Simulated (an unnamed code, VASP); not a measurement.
**I: VASP beside the unnamed code**

Contents of INCAR:

```
SYSTEM = I
PREC = Accurate ; ENCUT = 520
EDIFF = 1E-6 ; ISMEAR = 0
SIGMA = 0.01 ; LREAL = .False.
LASPH = .True. ; NELM = 60
ALGO = Normal ; ISIF = 2
LWAVE = .False. ; LCHARG = .False.
GGA = PE ; NBANDS = 22
```

Contents of KPOINTS:

```
regular mesh
0
Gamma
  6 6 4
  0 0 0
```

The input POSCAR:

```
I
1.0
    3.8714391430     -2.3224371883      0.0000000000
    3.8714391430      2.3224371883      0.0000000000
    0.0000000000      0.0000000000      9.8640677120
I
4
Direct
    0.8452745256      0.1547254744      0.8800124193
    0.3452745256      0.6547254744      0.6199875807
    0.1547254744      0.8452745256      0.1199875807
    0.6547254744      0.3452745256      0.3800124193
```

Input for the unnamed code:

```yaml
crystal:
  lattice:
    - [3.871439143, -2.3224371883, 0.0]
    - [3.871439143, 2.3224371883, 0.0]
    - [0.0, 0.0, 9.864067712]
  atoms:
    - { symbol: I, position: [0.8452745256, 0.1547254744, 0.8800124193] }
    - { symbol: I, position: [0.3452745256, 0.6547254744, 0.6199875807] }
    - { symbol: I, position: [0.1547254744, 0.8452745256, 0.1199875807] }
    - { symbol: I, position: [0.6547254744, 0.3452745256, 0.3800124193] }
kpoints:
  mp_grid: { grid: [6, 6, 4] }
  band_path:
    path:
      - [0.0, 0.0, 0.0]
      - [0.5, 0.5, 0.0]
      - [0.339966969, 0.660033031, 0.0]
      - [-0.339966969, 0.339966969, 0.0]
      - [0.0, 0.0, 0.5]
      - [-0.339966969, 0.339966969, 0.5]
      - [0.339966969, 0.660033031, 0.5]
      - [0.5, 0.5, 0.5]
      - [0.0, 0.5, 0.0]
      - [0.453125, -0.458333, 0.0]
    npoints: 1
hamiltonian:
  xc: pbe
scf:
  occupations: { method: fixed }
  n_extra_bands: 5
output:
  forces: true
  stress: true
  eigenvalues: true
```

Alike in both runs: task single point; functional PBE; k mesh 6 × 6 × 4; no spin polarisation.

|  | VASP | unnamed code |
| --- | --- | --- |
| version | VASP 6.6.1 | unnamed code |
| potentials or method | VASP PAW PBE potentials, release 64 (I) | plane waves, PAW |
| plane-wave cutoff (eV) | 520 | 420 |
| occupations | gaussian, width 0.01 eV | fixed |
| valence electrons in the cell | 28 | 68 |

VASP gave:

- gap on the k mesh at the Fermi level (eV): 1.03
- pressure (GPa): 0.5
- traceless stress, the component that is largest in VASP (GPa): 0.20
- rms of the force components (eV/Å): 0.116

Question: Which values does the unnamed code return?

Answer: gap on the k mesh at the Fermi level (eV): 1.02; pressure (GPa): 0.5; traceless stress, the component that is largest in VASP (GPa): 0.17; rms of the force components (eV/Å): 0.126.

Atom by atom the forces differ by 0.010 eV/Å (rms over components). VASP's potentials hold 28 valence electrons a cell and the unnamed code's 68, so a difference there can come from the potentials and not from the codes.

Neither program's run includes spin-orbit coupling.

How long it took:

- unnamed code: 16 s of wall time on 2 threads of an Arm Neoverse N1, started by `dft run input.yaml --threads 2 --pin off --max-ram 3686MiB --backend cpu --events-out ev --progress --plain --runs-dir out`.

Each run was timed once on a shared host, so it is rough. A run may also have computed things that aren't shown. The unnamed code was a development build. These times show the scale of the cost.
